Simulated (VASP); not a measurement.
# Al3B2Sb (Amm2) in VASP: single point with PBE

Aim: the single point of Al3B2Sb with PBE.

Everything below comes from runs of VASP 6.6.1. Logs are shortened: lines on timing, memory, paths and dates and some standing lists are left out, and cuts for length are marked.

### 1 The cell of the first run

The structure is orthorhombic, space group Amm2 (No. 38). Conventional cell: a = 3.067 Å, b = 3.332 Å, c = 17.917 Å, α = 90.00°, β = 90.00°, γ = 90.00°. Within 3.6 Å of Al (site symmetry mm2) lie 6 Al at 2.71 to 3.33 Å and 4 Sb at 2.96 Å and 2 B at 3.43 Å. Within 3.1 Å of Al (site symmetry mm2) lie 6 B at 2.34 to 2.45 Å and 6 Al at 2.71 to 3.07 Å. Al (site symmetry mm2) has 6 B at 2.32 to 2.44 Å and 2 Sb at 2.89 Å and 4 Al at 2.97 to 3.07 Å within 3.1 Å. B (site symmetry mm2) has 2 B at 1.69 Å within 2.2 Å. B (site symmetry mm2) has 2 B at 1.69 Å within 2.2 Å. Sb (site symmetry mm2) has 6 Al at 2.89 to 2.96 Å and 4 Sb at 3.07 to 3.33 Å and 2 B at 3.62 Å within 3.8 Å.

The cell was generated, and may not be a known phase.

### 2 Single point, PBE

File INCAR:

```
PREC = Accurate
ENCUT = 500
EDIFF = 1E-6
ISMEAR = 0
SIGMA = 0.1
LREAL = False
LASPH = True
NELM = 120
ALGO = Normal
ISIF = 2
LWAVE = False
LCHARG = False
GGA = PE
NBANDS = 19
GGA_COMPAT = False
```

File KPOINTS:

```
Automatic mesh
0
Gamma
  6 6 6
```

File POSCAR:

```
Al3B2Sb
1.0
    3.0670751674      0.0000000000      0.0000000000
    0.0000000000      1.6660129776      8.9584112623
    0.0000000000     -1.6660129776      8.9584112623
Al B Sb
3 2 1
Direct
    0.0000000000      0.8073666973      0.8073666973
    0.0000000000      0.4266112886      0.4266112886
    0.5000000000      0.5686357443      0.5686357443
    0.0000000000      0.0179666638      0.0179666638
    0.5000000000      0.9786605512      0.9786605512
    0.5000000000      0.2007600649      0.2007600649
```

Potentials or basis: VASP PAW PBE potentials, release 64 (Al, B, Sb).

The run is started by

```console
$ cat potpaw_PBE.64/Al/POTCAR potpaw_PBE.64/B/POTCAR potpaw_PBE.64/Sb/POTCAR > POTCAR
$ mpirun -np 1 vasp_std > vasp.out
```

OUTCAR:

```text
PREC = Accurate
   ENCUT = 500
   EDIFF = 1E-6
   ISMEAR = 0
   LREAL = False
   LASPH = True
   NELM = 120
   ISIF = 2
   GGA = PE

 ion  position               nearest neighbor table
   1  0.000  0.807  0.807-   2 2.71   2 2.71   6 2.96   6 2.96   6 2.96   6 2.96
   2  0.000  0.427  0.427-   4 2.34   4 2.34   5 2.45   5 2.45   5 2.45   5 2.45   1 2.71   1 2.71
                             3 2.97   3 2.97
   3  0.500  0.569  0.569-   5 2.32   5 2.32   4 2.44   4 2.44   4 2.44   4 2.44   6 2.89   6 2.89
                             2 2.97   2 2.97
   4  0.000  0.018  0.018-   5 1.69   5 1.69   2 2.34   2 2.34   3 2.44   3 2.44   3 2.44   3 2.44

   5  0.500  0.979  0.979-   4 1.69   4 1.69   3 2.32   3 2.32   2 2.45   2 2.45   2 2.45   2 2.45

   6  0.500  0.201  0.201-   3 2.89   3 2.89   1 2.96   1 2.96   1 2.96   1 2.96

  LATTYP: Found a base centered orthorhombic cell.
 ALAT       =     3.3320259552
 B/A-ratio  =     5.3771557501
 C/A-ratio  =     0.9204835762

  Lattice vectors:

 A1 = (   0.0000000000,   1.6660129776,  -8.9584112623)
 A2 = (   0.0000000000,   1.6660129776,   8.9584112623)
 A3 = (   3.0670751674,   0.0000000000,   0.0000000000)

Analysis of symmetry for initial positions (statically):
=====================================================================
 Subroutine PRICEL returns:
 Original cell was already a primitive cell.

 Routine SETGRP: Setting up the symmetry group for a
 base centered orthorhombic supercell.

 Subroutine GETGRP returns: Found  4 space group operations
 (whereof  4 operations were pure point group operations)
 out of a pool of  8 trial point group operations.

The static configuration has the point symmetry C_2v.

Analysis of symmetry for dynamics (positions and initial velocities):
=====================================================================
 Subroutine PRICEL returns:
 Original cell was already a primitive cell.

 Routine SETGRP: Setting up the symmetry group for a
 base centered orthorhombic supercell.

 Subroutine GETGRP returns: Found  4 space group operations
 (whereof  4 operations were pure point group operations)
 out of a pool of  8 trial point group operations.

The dynamic configuration has the point symmetry C_2v.

 Subroutine INISYM returns: Found  4 space group operations
 (whereof  4 operations are pure point group operations),
 and found     1 'primitive' translations

----------------------------------------------------------------------------------------

                                     Primitive cell

  volume of cell :      91.5511

  direct lattice vectors                    reciprocal lattice vectors
     3.067075167  0.000000000  0.000000000     0.326043525  0.000000000  0.000000000
     0.000000000  1.666012978  8.958411262     0.000000000  0.300117710  0.055813468
     0.000000000 -1.666012978  8.958411262     0.000000000 -0.300117710  0.055813468

  length of vectors
     3.067075167  9.112010293  9.112010293     0.326043525  0.305263465  0.305263465

  position of ions in fractional coordinates (direct lattice)
     0.000000000  0.807366697  0.807366697
     0.000000000  0.426611289  0.426611289
     0.500000000  0.568635744  0.568635744
     0.000000000  0.017966664  0.017966664
     0.500000000  0.978660551  0.978660551
     0.500000000  0.200760065  0.200760065

  ion indices of the primitive-cell ions
   primitive index   ion index
                 1           1
                 2           2
                 3           3
                 4           4
                 5           5
                 6           6

----------------------------------------------------------------------------------------

 KPOINTS: Automatic mesh

Automatic generation of k-mesh.
 Grid dimensions read from file:
 generate k-points for:    6    6    6

 Generating k-lattice:

  Cartesian coordinates                     Fractional coordinates (reciprocal lattice)
     0.054340588  0.000000000  0.000000000     0.166666667  0.000000000  0.000000000
     0.000000000  0.050019618  0.009302245     0.000000000  0.166666667  0.000000000
     0.000000000 -0.050019618  0.009302245     0.000000000  0.000000000  0.166666667

  Length of vectors
     0.054340588  0.050877244  0.050877244

  Shift w.r.t. Gamma in fractional coordinates (k-lattice)
     0.000000000  0.000000000  0.000000000

 Subroutine IBZKPT returns following result:
 ===========================================

 Found     52 irreducible k-points:

 Following reciprocal coordinates:
            Coordinates               Weight
  0.000000  0.000000  0.000000      1.000000
  0.166667  0.000000  0.000000      2.000000
  0.333333  0.000000  0.000000      2.000000
  0.500000  0.000000  0.000000      1.000000
  0.000000  0.166667  0.000000      4.000000
  0.166667  0.166667  0.000000      8.000000
[... 16 lines left out ...]
  0.333333  0.333333  0.166667      8.000000
  0.500000  0.333333  0.166667      4.000000
 [... further k-points ...]
   k-points           NKPTS =     52   k-points in BZ     NKDIM =     52   number of bands    NBANDS=     19
   number of dos      NEDOS =    301   number of ions     NIONS =      6
   total plane-waves  NPLWV = 117600
   dimension x,y,z NGX =    24 NGY =   70 NGZ =   70
   dimension x,y,z NGXF=    48 NGYF=  140 NGZF=  140
   ions per type =               3   2   1
   NGX,Y,Z   is equivalent  to a cutoff of  13.01, 12.77, 12.77 a.u.
   NGXF,Y,Z  is equivalent  to a cutoff of  26.02, 25.54, 25.54 a.u.
 SYSTEM =  unknown system
   PREC   = accura    normal or accurate (medium, high low for compatibility)
   ISTART =      0    job   : 0-new  1-cont  2-samecut
   ICHARG =      2    charge: 1-file 2-atom 10-const
   ISPIN  =      1    spin polarized calculation?
   LNONCOLLINEAR =      F non collinear calculations
   LSORBIT =      F    spin-orbit coupling
   LASPH  =      T    aspherical Exc in radial PAW
   ENCUT  =  500.0 eV  36.75 Ry    6.06 a.u.   5.59 16.61 16.61*2*pi/ulx,y,z
   NELM   =    120;   NELMIN=  2; NELMDL= -5     # of ELM steps
   EDIFF  = 0.1E-05   stopping-criterion for ELM
   LREAL  =      F    real-space projection
   EDIFFG = 0.1E-04   stopping-criterion for IOM
   NSW    =      0    number of steps for IOM
   IBRION =     -1    ionic relax: 0-MD 1-quasi-New 2-CG
   NFREE  =      0    steps in history (QN), initial steepest desc. (CG)
   ISIF   =      2    stress and relaxation
   ISYM   =      2    0-nonsym 1-usesym 2-fastsym
   POTIM  = 0.5000    time-step for ionic-motion
   TEBEG  =    0.0;   TEEND  =   0.0 temperature during run
   PSTRESS=    0.0 pullay stress
   NELECT =      20.0000    total number of electrons
   NUPDOWN=      -1.0000    fix difference up-down
   EMIN   =  10.00;   EMAX   =-10.00  energy-range for DOS
   EFERMI =   0.00;   METHOD = LEGACY
   ISMEAR =     0;   SIGMA  =   0.10  broadening in eV -4-tet -1-fermi 0-gaus
   EFERMI_NEDOS =   21; number of points for ismear=-14 and -15
   IALGO  =     38    algorithm
   IMIX   =      4    mixing-type and parameters
     AMIX     =   0.40;   BMIX     =  1.00
     AMIX_MAG =   1.60;   BMIX_MAG =  1.00
  volume/ion in A,a.u.               =      15.26       102.97
  Fermi-wavevector in a.u.,A,eV,Ry     =   0.985970  1.863213 13.226716  0.972136
  Thomas-Fermi vector in A             =   2.117316
   LORBIT       =      0    0 simple, 1 ext, 2 COOP (PROOUT), +10 PAW based schemes
   GGA     = PE    functional components
   LHFCALC =     F    Hartree Fock is set to
   AEXX    =    0.0000 exact exchange contribution
   IVDW    =     0    specifies the selected vdW correction
   LEPSILON=     F    determine dielectric tensor
   LRPA    =     F    only Hartree local field effects (RPA)
 non-spin polarized calculation
 Gauss-broadening in eV      SIGMA  =   0.10
  energy-cutoff  :      500.00
  volume of cell :       91.55
 maximum number of plane-waves:      2353
 NGX is ok and might be reduce to    24

 number of electron      20.0000000 magnetization

 Free energy of the ion-electron system (eV)
  ---------------------------------------------------
  ext. energy  EPLUGINS =         0.00000000
  ---------------------------------------------------
  free energy    TOTEN  =       -27.30716652 eV

  energy without entropy =      -27.29713300  energy(sigma->0) =      -27.30214976

 E-fermi :   7.9664     XC(G=0): -10.3925

 val. band max:        7.9595632256   @ k =   0.1667   0.1667   0.0000
 cond. band min:       8.1202048577   @ k =   0.3333  -0.3333   0.1667
 fundamental gap:      0.1606416321
 Fermi energy:         7.9663861380

 k-point     1 :       0.0000    0.0000    0.0000
  band No.  band energies     occupation
      1      -5.6545      2.00000
      2      -4.3365      2.00000
      3      -1.1156      2.00000
      4       2.6781      2.00000
      5       3.0975      2.00000
      6       4.2680      2.00000
[... 11 lines left out ...]
     18      13.6952      0.00000
     19      14.3211      0.00000

 k-point     2 :       0.1667    0.0000    0.0000
  band No.  band energies     occupation
      1      -5.2876      2.00000
      2      -3.9116      2.00000
      3      -0.7075      2.00000
      4       2.5681      2.00000
      5       3.1122      2.00000
      6       3.4689      2.00000
[... 11 lines left out ...]
     18      13.5870      0.00000
     19      14.4607      0.00000

 k-point     3 :       0.3333    0.0000    0.0000
  band No.  band energies     occupation
      1      -4.2053      2.00000
      2      -2.6861      2.00000
      3      -0.2255      2.00000
      4       0.7333      2.00000
      5       3.2605      2.00000
      6       4.3763      2.00000
[... 11 lines left out ...]
     18      13.8466      0.00000
     19      14.2665      0.00000

 k-point     4 :       0.5000    0.0000    0.0000
  band No.  band energies     occupation
      1      -2.5350      2.00000
      2      -2.4138      2.00000
      3      -1.3655      2.00000
      4       1.2582      2.00000
      5       2.6949      2.00000
      6       2.7099      2.00000
[... 11 lines left out ...]
     18      13.8719      0.00000
     19      14.8244      0.00000

 k-point     5 :       0.0000    0.1667    0.0000
  band No.  band energies     occupation
      1      -5.3407      2.00000
      2      -4.0021      2.00000
      3      -0.7212      2.00000
      4       2.3397      2.00000
      5       2.7346      2.00000
      6       3.8588      2.00000
[... 11 lines left out ...]
     18      14.6993      0.00000
     19      15.3079      0.00000

 k-point     6 :       0.1667    0.1667    0.0000
  band No.  band energies     occupation
      1      -4.9773      2.00000
      2      -3.5764      2.00000
      3      -0.3171      2.00000
      4       2.6699      2.00000
      5       2.7932      2.00000
      6       3.1884      2.00000
[... 11 lines left out ...]
     18      13.9455      0.00000
     19      15.2157      0.00000

 k-point     7 :       0.3333    0.1667    0.0000
  band No.  band energies     occupation
      1      -3.9058      2.00000
      2      -2.3484      2.00000
      3       0.0378      2.00000
      4       1.0977      2.00000
      5       3.5054      2.00000
      6       3.8675      2.00000
[... 11 lines left out ...]
     18      13.4733      0.00000
     19      14.2036      0.00000

 k-point     8 :       0.5000    0.1667    0.0000
  band No.  band energies     occupation
      1      -2.2473      2.00000
      2      -2.1379      2.00000
      3      -1.0303      2.00000
      4       1.5910      2.00000
      5       3.0496      2.00000
      6       3.0736      2.00000
[... 256 lines left out ...]
 k-point    20 :       0.5000    0.1667    0.1667
  band No.  band energies     occupation
      1      -2.5287      2.00000
      2      -2.4122      2.00000
      3      -1.3828      2.00000
      4       1.1960      2.00000
      5       2.8129      2.00000
      6       2.8826      2.00000
[... 11 lines left out ...]
     18      13.5876      0.00000
     19      14.9355      0.00000

 k-point    21 :       0.0000    0.3333    0.1667
  band No.  band energies     occupation
      1      -5.3242      2.00000
      2      -4.0570      2.00000
      3      -0.4467      2.00000
      4       1.6903      2.00000
      5       2.4904      2.00000
      6       4.4047      2.00000
[... 11 lines left out ...]
     18      14.6443      0.00000
     19      15.2494      0.00000

 k-point    22 :       0.1667    0.3333    0.1667
  band No.  band energies     occupation
      1      -4.9624      2.00000
      2      -3.6286      2.00000
      3      -0.0480      2.00000
      4       2.0506      2.00000
      5       2.8199      2.00000
      6       2.9093      2.00000
[... 11 lines left out ...]
     18      14.2270      0.00000
     19      14.9458      0.00000

 k-point    23 :       0.3333    0.3333    0.1667
  band No.  band energies     occupation
      1      -3.8950      2.00000
      2      -2.3931      2.00000
      3       0.0739      2.00000
      4       1.3078      2.00000
      5       3.0445      2.00000
      6       3.8371      2.00000
[... 11 lines left out ...]
     18      13.3681      0.00000
     19      14.2949      0.00000

 k-point    24 :       0.5000    0.3333    0.1667
  band No.  band energies     occupation
      1      -2.2374      2.00000
      2      -2.1354      2.00000
      3      -1.0583      2.00000
      4       1.4944      2.00000
      5       3.2694      2.00000
      6       3.3783      2.00000
[... 11 lines left out ...]
     18      13.3062      0.00000
     19      14.5668      0.00000

 [... further k-points ...]
[... 5 lines left out ...]
  --------------------------------------------------------------------------------------
  -------------------------------------------------------------------------------------
  Total        0.0098008     -0.2400974      1.8355098      0.0000000      0.0000000      0.0000000
  in kB        0.1715172     -4.2017884     32.1220684      0.0000000      0.0000000      0.0000000
  external PRESSURE =       9.3639324 kB  Pullay stress =       0.0000000 kB

 VOLUME and BASIS-vectors are now :
 -----------------------------------------------------------------------------
  energy-cutoff  :      500.00
  volume of cell :       91.55
      direct lattice vectors                 reciprocal lattice vectors
     3.067075167  0.000000000  0.000000000     0.326043525  0.000000000  0.000000000
     0.000000000  1.666012978  8.958411262     0.000000000  0.300117710  0.055813468
     0.000000000 -1.666012978  8.958411262     0.000000000 -0.300117710  0.055813468

 POSITION                                       TOTAL-FORCE (eV/Angst)
 -----------------------------------------------------------------------------------
      0.00000      0.00000     14.46545         0.000000      0.000000     -0.000610
      0.00000      0.00000      7.64352         0.000000      0.000000     -0.249369
      1.53354      0.00000     10.18815         0.000000      0.000000      0.115186
      0.00000      0.00000      0.32191         0.000000      0.000000     -0.048569
      1.53354      0.00000     17.53449         0.000000      0.000000      0.024745
      1.53354      0.00000      3.59698         0.000000      0.000000      0.158616
 -----------------------------------------------------------------------------------
    total drift:                               -0.000000     -0.000000      0.000004

  FREE ENERGIE OF THE ION-ELECTRON SYSTEM (eV)
  ---------------------------------------------------
  free  energy   TOTEN  =       -27.3071665235 eV

  energy  without entropy=      -27.2971330021  energy(sigma->0) =      -27.30214976
```

Run time: 2.6 min. Hardware: 1 thread of Intel Xeon (Emerald Rapids), shared host; peak memory 0.38 GiB.

What came out:

| Item | Value |
| --- | --- |
| Free energy | -27.3072 eV |
| Pressure | 0.9 GPa |
| Largest force | 0.249 eV/Å |
| Band gap on the k mesh | zero (bands 10 and 11 overlap by 4.13 eV) |

Forces in eV/Å, atoms in the order of the input:
```
Al   0.000  0.000 -0.001
Al   0.000  0.000 -0.249
Al   0.000  0.000  0.115
B    0.000  0.000 -0.049
B    0.000  0.000  0.025
Sb   0.000  0.000  0.159
```

Stress tensor (GPa, compression positive):
```
 0.02  0.00  0.00
 0.00 -0.42  0.00
 0.00  0.00  3.21
```

Caveat: spin-orbit coupling is left out, which moves the levels of the heavy elements.

The gap in the log of VASP goes by the Fermi energy; the results here count the filled bands.